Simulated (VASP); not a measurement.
# Si2W (I4/mmm) in VASP: notebook

The runs below take Si2W through single point, with LDA.

Program: VASP 6.6.1. These are calculated values, not measurements. Logs are shortened: lines on timing, memory, paths and dates and some standing lists are left out, and cuts for length are marked.

## (1) The cell of the first run

Symmetry: I4/mmm, No. 139, tetragonal system. The conventional cell has a = 3.337 Å, b = 3.337 Å, c = 7.083 Å, α = 90.00°, β = 90.00°, γ = 90.00°. Si (site symmetry 4mm) has 5 W at 2.29 to 2.67 Å and 5 Si at 2.49 to 2.58 Å within 3.0 Å. W (site symmetry 4/mmm) has 10 Si at 2.29 to 2.67 Å within 3.0 Å.

## (2) Single point, LDA

Contents of INCAR:

```
PREC = Accurate ; ENCUT = 520
EDIFF = 1E-6 ; ISMEAR = 0
SIGMA = 0.15 ; LREAL = False
LASPH = True ; NELM = 80
ALGO = Normal ; ISIF = 2
LWAVE = False ; LCHARG = True
GGA = CA ; LELF = True
LVHAR = True ; NBANDS = 18
```

Contents of KPOINTS:

```
Automatic mesh
0
Gamma
  18 18 18
```

Contents of POSCAR:

```
Si2W
1.0
   -1.6685459133      1.6685459133      3.5416555556
    1.6685459133     -1.6685459133      3.5416555556
    1.6685459133      1.6685459133     -3.5416555556
Si W
2 1
Direct
    0.3239472109      0.3239472109      0.0000000000
    0.6760527891      0.6760527891      0.0000000000
    0.0000000000      0.0000000000      0.0000000000
```

Potentials or basis: VASP PAW LDA potentials, release 64 (Si, W_sv).

The run is started by

```console
> cat potpaw_LDA.64/Si/POTCAR potpaw_LDA.64/W_sv/POTCAR > POTCAR
> mpirun -np 1 vasp_std > vasp.out
```

OUTCAR:

```text
PREC = Accurate
   ENCUT = 520
   EDIFF = 1E-6
   ISMEAR = 0
   LREAL = False
   LASPH = True
   NELM = 80
   ISIF = 2
   GGA = CA

 ion  position               nearest neighbor table
   1  0.324  0.324  0.000-   3 2.29   2 2.49   2 2.58   2 2.58   2 2.58   2 2.58   3 2.67   3 2.67
                             3 2.67   3 2.67
   2  0.676  0.676  0.000-   3 2.29   1 2.49   1 2.58   1 2.58   1 2.58   1 2.58   3 2.67   3 2.67
                             3 2.67   3 2.67
   3  0.000  0.000  0.000-   1 2.29   2 2.29   2 2.67   2 2.67   2 2.67   1 2.67   1 2.67   1 2.67
                             2 2.67   1 2.67

  LATTYP: Found a body centered tetragonal cell.
 ALAT       =     3.3370918266
 C/A-ratio  =     2.1226000000

  Lattice vectors:

 A1 = (  -1.6685459133,   1.6685459133,   3.5416555556)
 A2 = (   1.6685459133,  -1.6685459133,   3.5416555556)
 A3 = (   1.6685459133,   1.6685459133,  -3.5416555556)

Analysis of symmetry for initial positions (statically):
=====================================================================
 Subroutine PRICEL returns:
 Original cell was already a primitive cell.

 Routine SETGRP: Setting up the symmetry group for a
 body centered tetragonal supercell.

 Subroutine GETGRP returns: Found 16 space group operations
 (whereof 16 operations were pure point group operations)
 out of a pool of 16 trial point group operations.

The static configuration has the point symmetry D_4h.

Analysis of symmetry for dynamics (positions and initial velocities):
=====================================================================
 Subroutine PRICEL returns:
 Original cell was already a primitive cell.

 Routine SETGRP: Setting up the symmetry group for a
 body centered tetragonal supercell.

 Subroutine GETGRP returns: Found 16 space group operations
 (whereof 16 operations were pure point group operations)
 out of a pool of 16 trial point group operations.

The dynamic configuration has the point symmetry D_4h.

 Subroutine INISYM returns: Found 16 space group operations
 (whereof 16 operations are pure point group operations),
 and found     1 'primitive' translations

----------------------------------------------------------------------------------------

                                     Primitive cell

  volume of cell :      39.4405

  direct lattice vectors                    reciprocal lattice vectors
    -1.668545913  1.668545913  3.541655556     0.000000000  0.299662117  0.141176913
     1.668545913 -1.668545913  3.541655556     0.299662117  0.000000000  0.141176913
     1.668545913  1.668545913 -3.541655556     0.299662117  0.299662117  0.000000000

  length of vectors
     4.255750816  4.255750816  4.255750816     0.331252630  0.331252630  0.423786229

  position of ions in fractional coordinates (direct lattice)
     0.323947211  0.323947211  0.000000000
     0.676052789  0.676052789  0.000000000
     0.000000000  0.000000000  0.000000000

  ion indices of the primitive-cell ions
   primitive index   ion index
                 1           1
                 2           2
                 3           3

----------------------------------------------------------------------------------------

 KPOINTS: Automatic mesh

Automatic generation of k-mesh.
 Grid dimensions read from file:
 generate k-points for:   18   18   18

 Generating k-lattice:

  Cartesian coordinates                     Fractional coordinates (reciprocal lattice)
     0.000000000  0.016647895  0.007843162     0.055555556  0.000000000 -0.000000000
     0.016647895  0.000000000  0.007843162     0.000000000  0.055555556 -0.000000000
     0.016647895  0.016647895  0.000000000     0.000000000  0.000000000  0.055555556

  Length of vectors
     0.018402924  0.018402924  0.023543679

  Shift w.r.t. Gamma in fractional coordinates (k-lattice)
     0.000000000  0.000000000  0.000000000

 Subroutine IBZKPT returns following result:
 ===========================================

 Found    480 irreducible k-points:

 Following reciprocal coordinates:
            Coordinates               Weight
  0.000000  0.000000  0.000000      1.000000
  0.055556 -0.000000  0.000000      8.000000
  0.111111 -0.000000  0.000000      8.000000
  0.166667 -0.000000  0.000000      8.000000
  0.222222  0.000000  0.000000      8.000000
  0.277778 -0.000000  0.000000      8.000000
[... 16 lines left out ...]
 -0.277778  0.055556 -0.000000     16.000000
 -0.222222  0.055556  0.000000     16.000000
 [... further k-points ...]
   k-points           NKPTS =    480   k-points in BZ     NKDIM =    480   number of bands    NBANDS=     18
   number of dos      NEDOS =    301   number of ions     NIONS =      3
   total plane-waves  NPLWV =  32768
   dimension x,y,z NGX =    32 NGY =   32 NGZ =   32
   dimension x,y,z NGXF=    64 NGYF=   64 NGZF=   64
   ions per type =               2   1
   NGX,Y,Z   is equivalent  to a cutoff of  12.50, 12.50, 12.50 a.u.
   NGXF,Y,Z  is equivalent  to a cutoff of  25.00, 25.00, 25.00 a.u.
 SYSTEM =  unknown system
   PREC   = accura    normal or accurate (medium, high low for compatibility)
   ISTART =      0    job   : 0-new  1-cont  2-samecut
   ICHARG =      2    charge: 1-file 2-atom 10-const
   ISPIN  =      1    spin polarized calculation?
   LNONCOLLINEAR =      F non collinear calculations
   LSORBIT =      F    spin-orbit coupling
   LASPH  =      T    aspherical Exc in radial PAW
   ENCUT  =  520.0 eV  38.22 Ry    6.18 a.u.   7.91  7.91  7.91*2*pi/ulx,y,z
   NELM   =     80;   NELMIN=  2; NELMDL= -5     # of ELM steps
   EDIFF  = 0.1E-05   stopping-criterion for ELM
   LREAL  =      F    real-space projection
   EDIFFG = 0.1E-04   stopping-criterion for IOM
   NSW    =      0    number of steps for IOM
   IBRION =     -1    ionic relax: 0-MD 1-quasi-New 2-CG
   NFREE  =      0    steps in history (QN), initial steepest desc. (CG)
   ISIF   =      2    stress and relaxation
   ISYM   =      2    0-nonsym 1-usesym 2-fastsym
   POTIM  = 0.5000    time-step for ionic-motion
   TEBEG  =    0.0;   TEEND  =   0.0 temperature during run
   PSTRESS=    0.0 pullay stress
   NELECT =      22.0000    total number of electrons
   NUPDOWN=      -1.0000    fix difference up-down
   EMIN   =  10.00;   EMAX   =-10.00  energy-range for DOS
   EFERMI =   0.00;   METHOD = LEGACY
   ISMEAR =     0;   SIGMA  =   0.15  broadening in eV -4-tet -1-fermi 0-gaus
   EFERMI_NEDOS =   21; number of points for ismear=-14 and -15
   IALGO  =     38    algorithm
   IMIX   =      4    mixing-type and parameters
     AMIX     =   0.40;   BMIX     =  1.00
     AMIX_MAG =   1.60;   BMIX_MAG =  1.00
  volume/ion in A,a.u.               =      13.15        88.72
  Fermi-wavevector in a.u.,A,eV,Ry     =   1.347622  2.546637 24.709347  1.816086
  Thomas-Fermi vector in A             =   2.475358
   LORBIT       =      0    0 simple, 1 ext, 2 COOP (PROOUT), +10 PAW based schemes
   GGA     = CA    functional components
   LHFCALC =     F    Hartree Fock is set to
   AEXX    =    0.0000 exact exchange contribution
   IVDW    =     0    specifies the selected vdW correction
   LEPSILON=     F    determine dielectric tensor
   LRPA    =     F    only Hartree local field effects (RPA)
 non-spin polarized calculation
 Gauss-broadening in eV      SIGMA  =   0.15
  energy-cutoff  :      520.00
  volume of cell :       39.44
 maximum number of plane-waves:      1089
   NGX = 15   NGY = 15   NGZ = 15

 number of electron      22.0000001 magnetization

 Free energy of the ion-electron system (eV)
  ---------------------------------------------------
  ext. energy  EPLUGINS =         0.00000000
  ---------------------------------------------------
  free energy    TOTEN  =       -26.30949803 eV

  energy without entropy =      -26.30621242  energy(sigma->0) =      -26.30785523

 E-fermi :  11.9522     XC(G=0): -12.7354

 val. band max:       11.9462098423   @ k =  -0.4444  -0.4444   0.4444
 cond. band min:      11.9834168622   @ k =  -0.3889   0.4444   0.3333
 fundamental gap:      0.0372070199
 Fermi energy:        11.9522084706

 k-point     1 :       0.0000    0.0000    0.0000
  band No.  band energies     occupation
      1     -61.1171      2.00000
      2     -25.7512      2.00000
      3     -25.6810      2.00000
      4     -25.6810      2.00000
      5      -2.0081      2.00000
      6       5.8048      2.00000
[... 10 lines left out ...]
     17      18.6141      0.00000
     18      18.6141      0.00000

 k-point     2 :       0.0556   -0.0000    0.0000
  band No.  band energies     occupation
      1     -61.1169      2.00000
      2     -25.7512      2.00000
      3     -25.6856      2.00000
      4     -25.6806      2.00000
      5      -1.9509      2.00000
      6       5.8075      2.00000
[... 10 lines left out ...]
     17      18.5719      0.00000
     18      18.7288      0.00000

 k-point     3 :       0.1111   -0.0000    0.0000
  band No.  band energies     occupation
      1     -61.1165      2.00000
      2     -25.7514      2.00000
      3     -25.6989      2.00000
      4     -25.6796      2.00000
      5      -1.7805      2.00000
      6       5.7964      2.00000
[... 10 lines left out ...]
     17      18.4564      0.00000
     18      18.9896      0.00000

 k-point     4 :       0.1667   -0.0000    0.0000
  band No.  band energies     occupation
      1     -61.1159      2.00000
      2     -25.7519      2.00000
      3     -25.7191      2.00000
      4     -25.6779      2.00000
      5      -1.5007      2.00000
      6       5.6908      2.00000
[... 10 lines left out ...]
     17      18.3565      0.00000
     18      19.3302      0.00000

 k-point     5 :       0.2222    0.0000    0.0000
  band No.  band energies     occupation
      1     -61.1151      2.00000
      2     -25.7538      2.00000
      3     -25.7423      2.00000
      4     -25.6760      2.00000
      5      -1.1177      2.00000
      6       5.3534      2.00000
[... 10 lines left out ...]
     17      18.5641      0.00000
     18      19.8189      0.00000

 k-point     6 :       0.2778   -0.0000    0.0000
  band No.  band energies     occupation
      1     -61.1143      2.00000
      2     -25.7722      2.00000
      3     -25.7505      2.00000
      4     -25.6739      2.00000
      5      -0.6401      2.00000
      6       4.7978      2.00000
[... 10 lines left out ...]
     17      19.0362      0.00000
     18      20.5463      0.00000

 k-point     7 :       0.3333   -0.0000    0.0000
  band No.  band energies     occupation
      1     -61.1135      2.00000
      2     -25.7963      2.00000
      3     -25.7512      2.00000
      4     -25.6719      2.00000
      5      -0.0792      2.00000
      6       4.1423      2.00000
[... 10 lines left out ...]
     17      19.2878      0.00000
     18      20.9629      0.00000

 k-point     8 :       0.3889   -0.0000    0.0000
  band No.  band energies     occupation
      1     -61.1129      2.00000
      2     -25.8162      2.00000
      3     -25.7515      2.00000
      4     -25.6702      2.00000
      5       0.5502      2.00000
      6       3.4430      2.00000
[... 10 lines left out ...]
     17      19.3110      0.00000
     18      20.3401      0.00000
[... 229 lines left out ...]
     17      19.3674      0.00000
     18      19.5991      0.00000

 k-point    20 :      -0.4444    0.0556    0.0000
  band No.  band energies     occupation
      1     -61.1123      2.00000
      2     -25.8283      2.00000
      3     -25.7508      2.00000
      4     -25.6735      2.00000
      5       1.1396      2.00000
      6       2.8760      2.00000
[... 10 lines left out ...]
     17      19.4500      0.00000
     18      20.1467      0.00000

 k-point    21 :      -0.3889    0.0556   -0.0000
  band No.  band energies     occupation
      1     -61.1128      2.00000
      2     -25.8153      2.00000
      3     -25.7503      2.00000
      4     -25.6745      2.00000
      5       0.4689      2.00000
      6       3.5950      2.00000
[... 10 lines left out ...]
     17      19.5651      0.00000
     18      20.7735      0.00000

 k-point    22 :      -0.3333    0.0556   -0.0000
  band No.  band energies     occupation
      1     -61.1134      2.00000
      2     -25.7953      2.00000
      3     -25.7498      2.00000
      4     -25.6761      2.00000
      5      -0.1481      2.00000
      6       4.3053      2.00000
[... 10 lines left out ...]
     17      19.5915      0.00000
     18      20.3232      0.00000

 k-point    23 :      -0.2778    0.0556   -0.0000
  band No.  band energies     occupation
      1     -61.1142      2.00000
      2     -25.7709      2.00000
      3     -25.7492      2.00000
      4     -25.6781      2.00000
      5      -0.6924      2.00000
      6       4.9914      2.00000
[... 10 lines left out ...]
     17      19.0356      0.00000
     18      20.1360      0.00000

 k-point    24 :      -0.2222    0.0556    0.0000
  band No.  band energies     occupation
      1     -61.1150      2.00000
      2     -25.7515      2.00000
      3     -25.7422      2.00000
      4     -25.6803      2.00000
      5      -1.1505      2.00000
      6       5.5954      2.00000
[... 10 lines left out ...]
     17      18.4449      0.00000
     18      19.9493      0.00000

 [... further k-points ...]

------------------------ aborting loop because EDIFF is reached ----------------------------------------

  FORCE on cell =-STRESS in cart. coord.  units (eV):
  Direction    XX          YY          ZZ          XY          YZ          ZX
  --------------------------------------------------------------------------------------
  -------------------------------------------------------------------------------------
  Total       -4.0175393     -4.0175393     16.3325567      0.0000000      0.0000000     -0.0000000
  in kB     -163.2029767   -163.2029767    663.4712672      0.0000000      0.0000000     -0.0000000
  external PRESSURE =     112.3551046 kB  Pullay stress =       0.0000000 kB

 VOLUME and BASIS-vectors are now :
 -----------------------------------------------------------------------------
  energy-cutoff  :      520.00
  volume of cell :       39.44
      direct lattice vectors                 reciprocal lattice vectors
    -1.668545913  1.668545913  3.541655556     0.000000000  0.299662117  0.141176913
     1.668545913 -1.668545913  3.541655556     0.299662117  0.000000000  0.141176913
     1.668545913  1.668545913 -3.541655556     0.299662117  0.299662117  0.000000000

 POSITION                                       TOTAL-FORCE (eV/Angst)
 -----------------------------------------------------------------------------------
      0.00000      0.00000      2.29462        -0.000000     -0.000000      2.874452
      0.00000      0.00000      4.78869         0.000000      0.000000     -2.874452
      0.00000      0.00000      0.00000         0.000000      0.000000     -0.000000
 -----------------------------------------------------------------------------------
    total drift:                                0.000000      0.000000      0.000000

  FREE ENERGIE OF THE ION-ELECTRON SYSTEM (eV)
  ---------------------------------------------------
  free  energy   TOTEN  =       -26.3094980279 eV

  energy  without entropy=      -26.3062124234  energy(sigma->0) =      -26.30785523
```

It took 96 s on 1 thread of Intel Xeon 6975P-C (Granite Rapids), shared host; peak memory 0.41 GiB.

Results:

| Property | Result |
| --- | --- |
| Free energy | -26.3095 eV |
| Pressure | 11.2 GPa |
| Largest force | 2.874 eV/Å |
| Band gap on the k mesh | zero (bands 11 and 12 overlap by 0.88 eV) |

Forces on the atoms (eV/Å):
```
Si   0.000  0.000  2.874
Si   0.000  0.000 -2.874
W    0.000  0.000  0.000
```

Caveat: the stress differs along the axes, from -16 to 66 GPa; spin-orbit coupling is left out, which moves the levels of the heavy elements; forces of over 1 eV/Å act on the atoms, so gaps and moduli don't describe the material at rest.

## (3) Single point, LDA

Contents of INCAR:

```
SYSTEM = Si2W
ALGO = Normal
EDIFF = 1E-6
ENCUT = 520
GGA = CA
ISIF = 2
ISMEAR = 0
LASPH = .TRUE.
LCHARG = .FALSE.
LREAL = .FALSE.
LWAVE = .FALSE.
NBANDS = 18
NELM = 80
PREC = Accurate
SIGMA = 0.15
```

Contents of KPOINTS:

```
k-points
0
G
  18 18 18
  0 0 0
```

Contents of POSCAR:

```
Si2W
1.0
   -1.5704948423      1.5704948423      3.9976946210
    1.5704948423     -1.5704948423      3.9976946210
    1.5704948423      1.5704948423     -3.9976946210
Si W
2 1
Direct
    0.3024997701      0.3024997701      0.0000000000
    0.6975002299      0.6975002299      0.0000000000
    0.0000000000      0.0000000000      0.0000000000
```

Potentials or basis: VASP PAW LDA potentials, release 64 (Si, W_sv).

The run is started by

```console
> cat potpaw_LDA.64/Si/POTCAR potpaw_LDA.64/W_sv/POTCAR > POTCAR
> mpirun -np 1 vasp_std > vasp.out
```

It took 2.4 min on 1 thread of Intel Xeon 6975P-C (Granite Rapids), shared host; peak memory 0.43 GiB.

Results (log left out):

| Item | Value |
| --- | --- |
| Free energy | -26.2189 eV |
| Pressure | 5.7 GPa |
| Largest force | 4.088 eV/Å |
| Band gap on the k mesh | zero (bands 11 and 12 overlap by 2.31 eV) |

Forces on the atoms (eV/Å):
```
Si   0.000  0.000  4.088
Si   0.000  0.000 -4.088
W    0.000  0.000  0.000
```

Stress tensor (GPa, compression positive):
```
7.85 0.00 0.00
0.00 7.85 0.00
0.00 0.00 1.39
```

Levels at points of the mesh, in eV from the Fermi level:
```
           k point  band 9  band 10  band 11  band 12  band 13  band 14
(0.00, 0.00, 0.00)   -3.37    -2.91     1.45     1.84     2.44     3.78
(0.50, 0.00, 0.00)   -3.14    -1.86    -0.40     1.86     2.83     4.16
(0.50, 0.50, 0.00)   -5.38    -3.30    -0.40     1.62     2.87     2.98
(0.50, 0.50, 0.50)   -1.48    -1.48    -0.46    -0.46     1.65     3.85
```

Caveat: the stress differs along the axes, from 1 to 8 GPa; spin-orbit coupling is left out, which moves the levels of the heavy elements; forces of over 1 eV/Å act on the atoms, so gaps and moduli don't describe the material at rest.

[end of part 1 of 2]

The gap in the log of VASP goes by the Fermi energy; the results here count the filled bands.